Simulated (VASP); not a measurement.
A run of VASP 6.6.1:

Contents of INCAR:

```
SYSTEM = CoSi
PREC     = Accurate       ! precision mode
ENCUT    = 520            ! plane-wave cutoff, eV
EDIFF    = 1E-6           ! SCF threshold, eV
ISMEAR   = 0              ! smearing method
SIGMA    = 0.1            ! smearing width, eV
LREAL    = .FALSE.        ! projectors in reciprocal space
LASPH    = .TRUE.         ! aspherical terms in the spheres
NELM     = 80             ! most SCF steps
ALGO     = Normal         ! electronic algorithm
ISIF     = 2              ! what is computed and relaxed
LWAVE    = .FALSE.        ! write WAVECAR
LCHARG   = .FALSE.        ! write CHGCAR
GGA      = PE             ! functional
NBANDS   = 36             ! bands
```

Contents of KPOINTS:

```
regular mesh
0
G
  8 8 8
  0 0 0
```

File POSCAR:

```
CoSi
1.0
    4.4308490603      0.0000000000      0.0000000000
    0.0000000000      4.4308490603      0.0000000000
    0.0000000000      0.0000000000      4.4308490603
Co Si
4 4
Direct
    0.1450189116      0.1450189116      0.1450189116
    0.3549810884      0.8549810884      0.6450189116
    0.6450189116      0.3549810884      0.8549810884
    0.8549810884      0.6450189116      0.3549810884
    0.8431597103      0.8431597103      0.8431597103
    0.6568402897      0.1568402897      0.3431597103
    0.3431597103      0.6568402897      0.1568402897
    0.1568402897      0.3431597103      0.6568402897
```

Potentials or basis: VASP PAW PBE potentials, release 64 (Co, Si).

Command:

```sh
$ cat potpaw_PBE.64/Co/POTCAR potpaw_PBE.64/Si/POTCAR > POTCAR
$ mpirun -np 1 vasp_std > vasp.out
```

Hardware: 1 thread of AMD EPYC 9R45 96-Core Processor (Zen 5), on a shared host.

How long does it take, and how much memory?

It took 75 s on 1 thread of AMD EPYC 9R45 96-Core Processor (Zen 5) (shared host), peak memory 0.23 GiB. Counts: scf iterations 15, k points 45.
